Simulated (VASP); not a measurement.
# RuPt2 in VASP: a series of runs, part 2 of 2

VASP 6.6.1. Earlier steps stand in the parts before.

## (5) Single point, PBE (volume scaled by 0.91, then relaxed in part)

INCAR reads:

```
SYSTEM = RuPt2
ALGO = Fast
EDIFF = 1E-6
ENCUT = 520
GGA = PE
ISIF = 2
ISMEAR = 0
LASPH = .True.
LCHARG = .False.
LREAL = .False.
LWAVE = .False.
NBANDS = 43
NELM = 80
PREC = Accurate
SIGMA = 0.1
```

KPOINTS reads:

```
k-points
0
Gamma
  18 18 4
  0 0 0
```

POSCAR reads:

```
RuPt2
1.0
    2.6892365397      0.0000000000      0.0000000000
   -1.3446182698      2.3289471602      0.0000000000
    0.0000000000      0.0000000000     13.1094057547
Ru Pt
2 4
Direct
    0.0000000000      0.0000000000      0.2500000000
    0.0000000000      0.0000000000      0.7500000000
    0.3333333333      0.6666666667      0.0869428649
    0.6666666667      0.3333333333      0.5869428649
    0.3333333333      0.6666666667      0.4130571351
    0.6666666667      0.3333333333      0.9130571351
```

Launch:

```console
$ cat potpaw_PBE.64/Ru_pv/POTCAR potpaw_PBE.64/Pt/POTCAR > POTCAR
$ mpirun -np 1 vasp_std > vasp.out
```

It took 3 min on 1 thread of Intel Xeon 6975P-C (Granite Rapids), shared host; peak memory 0.41 GiB.

Results (log left out):

| Quantity | Value |
| --- | --- |
| Free energy | -41.9131 eV |
| Pressure | 31.5 GPa |
| Largest force | 0.007 eV/Å |
| Band gap on the k mesh | zero (band 34 reaches 14.04 eV, above the bottom of band 35 at 11.93 eV) |

Forces on the atoms (eV/Å):
```
Ru   0.000  0.000  0.000
Ru   0.000  0.000  0.000
Pt   0.000  0.000 -0.007
Pt   0.000  0.000 -0.007
Pt   0.000  0.000  0.007
Pt   0.000  0.000  0.007
```

Stress tensor (GPa, compression positive):
```
31.45  0.00  0.00
 0.00 31.45  0.00
 0.00  0.00 31.57
```

Levels at points of the mesh, in eV from the Fermi level:
```tsv
k point	band 31	band 32	band 33	band 34	band 35	band 36	band 37	band 38
(0.00, 0.00, 0.00)	-2.31	-1.93	-1.93	-1.30	-1.30	-0.71	-0.71	-0.37
(0.50, 0.00, 0.00)	0.05	0.05	0.10	0.81	1.56	1.58	1.84	1.96
(0.00, 0.00, 0.50)	-2.09	-2.09	-1.42	-1.42	-1.04	-1.04	-1.04	-1.04
(0.50, 0.00, 0.50)	0.28	0.28	0.42	0.42	0.99	0.99	1.57	1.57
```

Caveat: spin-orbit coupling is left out, which moves the levels of the heavy elements.

## (6) Single point, PBE

INCAR reads:

```
SYSTEM = RuPt2
PREC = Accurate ; ENCUT = 520
EDIFF = 1E-6 ; ISMEAR = 0
SIGMA = 0.2 ; LREAL = .False.
LASPH = .True. ; NELM = 80
ALGO = Fast ; ISIF = 2
LWAVE = .False. ; LCHARG = .False.
GGA = PE ; NBANDS = 80
```

KPOINTS reads:

```
regular mesh
0
Gamma
  8 4 2
  0 0 0
```

POSCAR reads:

```
RuPt2
1.0
    1.3882204898     -2.4044684205      0.0000000000
   -4.1646614696     -2.4044684205      0.0000000000
    0.0000000000      0.0000000000    -13.5152078394
Ru Pt
4 8
Direct
    0.5000000000      0.5000000000      0.7500000000
    0.0000000000      0.0000000000      0.7500000000
    1.0000000000      1.0000000000      0.2500000000
    0.5000000000      0.5000000000      0.2500000000
    0.5000000000      0.8333333333      0.9120526985
    0.0000000000      0.3333333333      0.9120526985
    1.0000000000      0.6666666667      0.4120526985
    0.5000000000      0.1666666667      0.4120526985
    0.5000000000      0.8333333333      0.5879473015
    0.0000000000      0.3333333333      0.5879473015
    1.0000000000      0.6666666667      0.0879473015
    0.5000000000      0.1666666667      0.0879473015
```

Potentials or basis: VASP PAW PBE potentials, release 64 (Ru_pv, Pt).

Launch:

```console
$ cat potpaw_PBE.64/Ru_pv/POTCAR potpaw_PBE.64/Pt/POTCAR > POTCAR
$ mpirun -np 1 vasp_std > vasp.out
```

Run time: 19 min. Hardware: 1 thread of AMD EPYC 7R13, shared host; peak memory 0.46 GiB.

It converged, with:

```
Free energy            : -85.3862 eV
Pressure               : -0.2 GPa
Largest force          : 0.019 eV/Å
Band gap on the k mesh : zero (band 68 reaches 12.08 eV, above the bottom of band 69 at 10.71 eV)
```

Forces in eV/Å, atoms in the order of the input:
```
Ru   0.009  0.005  0.000
Ru   0.009  0.005  0.000
Ru  -0.009 -0.005  0.000
Ru  -0.009 -0.005  0.000
Pt  -0.007 -0.004 -0.018
Pt  -0.007 -0.004 -0.018
Pt   0.007  0.004 -0.018
Pt   0.007  0.004 -0.018
Pt  -0.007 -0.004  0.018
Pt  -0.007 -0.004  0.018
Pt   0.007  0.004  0.018
Pt   0.007  0.004  0.018
```

Stress tensor (GPa, compression positive):
```
-0.13  0.00  0.00
 0.00 -0.13  0.00
 0.00  0.00 -0.37
```

Levels at points of the mesh, in eV from the Fermi level:
```csv
k point,band 65,band 66,band 67,band 68,band 69,band 70,band 71,band 72
"(0.00, 0.00, 0.00)",-0.42,-0.28,-0.11,-0.07,-0.02,0.01,0.03,0.11
"(0.50, 0.00, 0.00)",0.09,0.09,0.44,0.44,0.60,0.60,0.71,0.71
"(0.00, 0.50, 0.00)",-1.54,-1.54,-0.98,-0.98,-0.70,-0.70,-0.42,-0.42
"(0.50, 0.50, 0.00)",0.03,0.03,0.67,0.67,1.31,1.31,1.32,1.32
"(0.00, 0.00, 0.50)",-0.09,-0.09,-0.02,-0.02,0.27,0.27,0.32,0.32
"(0.50, 0.00, 0.50)",0.14,0.14,0.14,0.14,0.71,0.71,0.71,0.71
"(0.00, 0.50, 0.50)",-1.46,-1.46,-1.46,-1.46,-0.32,-0.32,-0.32,-0.32
"(0.50, 0.50, 0.50)",0.35,0.35,0.35,0.35,1.01,1.01,1.01,1.01
```

Caveat: spin-orbit coupling is left out, which moves the levels of the heavy elements.

## (7) Single point, PBE

INCAR reads:

```
PREC     = Accurate       # precision mode
ENCUT    = 520            # plane-wave cutoff, eV
EDIFF    = 1E-7           # SCF threshold, eV
ISMEAR   = 0              # smearing method
SIGMA    = 0.2            # smearing width, eV
LREAL    = F              # projectors in reciprocal space
LASPH    = T              # aspherical terms in the spheres
NELM     = 100            # most SCF steps
ALGO     = Fast           # electronic algorithm
ISIF     = 2              # what is computed and relaxed
LWAVE    = F              # write WAVECAR
LCHARG   = F              # write CHGCAR
GGA      = PE             # functional
NBANDS   = 80             # bands
```

KPOINTS reads:

```
Automatic mesh
0
Gamma
  8 4 2
```

POSCAR reads:

```
RuPt2
1.0
    1.3893372539     -2.4064046111     -0.0003127288
   -4.1672827963     -2.4059668129     -0.0000382650
    0.0003561818     -0.0007877296    -13.5063042132
Ru Pt
4 8
Direct
    0.5000109287      0.4998084066      0.7500004060
    0.0000085975     -0.0001169614      0.7500010714
    0.9999924971      1.0001616344      0.2499980095
    0.4999831657      0.5001369927      0.2500026737
    0.4999770009      0.8335541458      0.9120973813
   -0.0000166542      0.3335591230      0.9121091571
    1.0000712428      0.6664486932      0.4121009076
    0.5000839358      0.1664460809      0.4121023595
    0.4999210743      0.8335504045      0.5879031895
   -0.0000778519      0.3335555054      0.5878908222
    1.0000250090      0.6664503723      0.0878972500
    0.5000210543      0.1664456028      0.0878967725
```

Launch:

```console
$ cat potpaw_PBE.64/Ru_pv/POTCAR potpaw_PBE.64/Pt/POTCAR > POTCAR
$ mpirun -np 1 vasp_std > vasp.out
```

It took 26 min on 1 thread of AMD EPYC 7R13, shared host; peak memory 0.5 GiB.

Results (log left out):

```yaml
Free_energy: -85.3862 eV
Pressure: -0.4 GPa
Largest_force: 0.006 eV/Å
Band_gap_on_the_k_mesh: zero (band 68 reaches 12.07 eV, above the bottom of band 69 at 10.70 eV)
```

Forces on the atoms (eV/Å):
```
Ru   0.000  0.001  0.000
Ru   0.001  0.002  0.000
Ru   0.000 -0.001  0.000
Ru  -0.001 -0.002  0.001
Pt  -0.001  0.000 -0.006
Pt  -0.001  0.000 -0.005
Pt   0.000  0.002 -0.006
Pt   0.000  0.002 -0.006
Pt   0.000 -0.002  0.006
Pt   0.000 -0.002  0.005
Pt   0.001  0.001  0.005
Pt   0.001  0.000  0.006
```

Levels at points of the mesh, in eV from the Fermi level:
```
           k point  band 64  band 65  band 66  band 67  band 68  band 69  band 70  band 71  band 72  band 73
(0.00, 0.00, 0.00)    -0.65    -0.41    -0.29    -0.10    -0.07    -0.02     0.01     0.02     0.10     0.10
(0.50, 0.00, 0.00)    -0.28     0.10     0.10     0.44     0.44     0.59     0.59     0.71     0.71     2.15
(0.00, 0.50, 0.00)    -1.62    -1.54    -1.54    -0.97    -0.97    -0.69    -0.69    -0.42    -0.42    -0.14
(0.50, 0.50, 0.00)     0.01     0.03     0.03     0.67     0.67     1.30     1.30     1.32     1.32     1.66
(0.00, 0.00, 0.50)    -0.91    -0.10    -0.10    -0.02    -0.02     0.27     0.27     0.32     0.32     0.32
(0.50, 0.00, 0.50)    -0.42     0.14     0.14     0.14     0.14     0.71     0.71     0.71     0.71     2.18
(0.00, 0.50, 0.50)    -1.60    -1.45    -1.45    -1.45    -1.45    -0.32    -0.32    -0.32    -0.32     0.29
(0.50, 0.50, 0.50)     0.28     0.35     0.35     0.35     0.35     1.00     1.00     1.00     1.00     1.31
```

Caveat: spin-orbit coupling is left out, which moves the levels of the heavy elements.

## (8) The runs side by side

```csv
task,spin,cell,k mesh,cutoff (eV),smearing,gap on the mesh (eV),pressure (GPa),largest force (eV/Å)
relaxation of cell and atoms,off,"relaxed from a = 2.928, b = 2.928, c = 10.849 Å, angles 90.0, 90.0, 120.0°, 6 atoms",6 × 6 × 2,600,gaussian 0.1 eV,none,0.0,-
single point,"collinear, ferromagnetic start","a = 2.759, b = 2.759, c = 13.666 Å, angles 90.0, 90.0, 120.0°, 6 atoms",6 × 6 × 2,520,gaussian 0.1 eV,none,-0.4,-
single point,off,"a = 2.659, b = 2.659, c = 12.969 Å, angles 90.0, 90.0, 120.0°, 6 atoms",18 × 18 × 4,520,gaussian 0.1 eV,none,46.8,0.01
single point,off,"a = 2.689, b = 2.689, c = 13.109 Å, angles 90.0, 90.0, 120.0°, 6 atoms",18 × 18 × 4,520,gaussian 0.1 eV,none,31.5,0.01
single point,off,"a = 2.776, b = 4.809, c = 13.515 Å, 12 atoms",8 × 4 × 2,520,gaussian 0.2 eV,none,-0.2,0.02
single point,off,"a = 2.779, b = 4.812, c = 13.506 Å, 12 atoms",8 × 4 × 2,520,gaussian 0.2 eV,none,-0.4,0.01
```

Alike in all rows: level PBE; potentials or basis VASP PAW PBE potentials, release 64 (Ru_pv, Pt).

Caveats: some runs use coarse meshes; spin-orbit coupling is left out, which moves the levels of the heavy elements.

Total energies depend on the potentials used, so only differences within one code and one set of settings carry meaning.
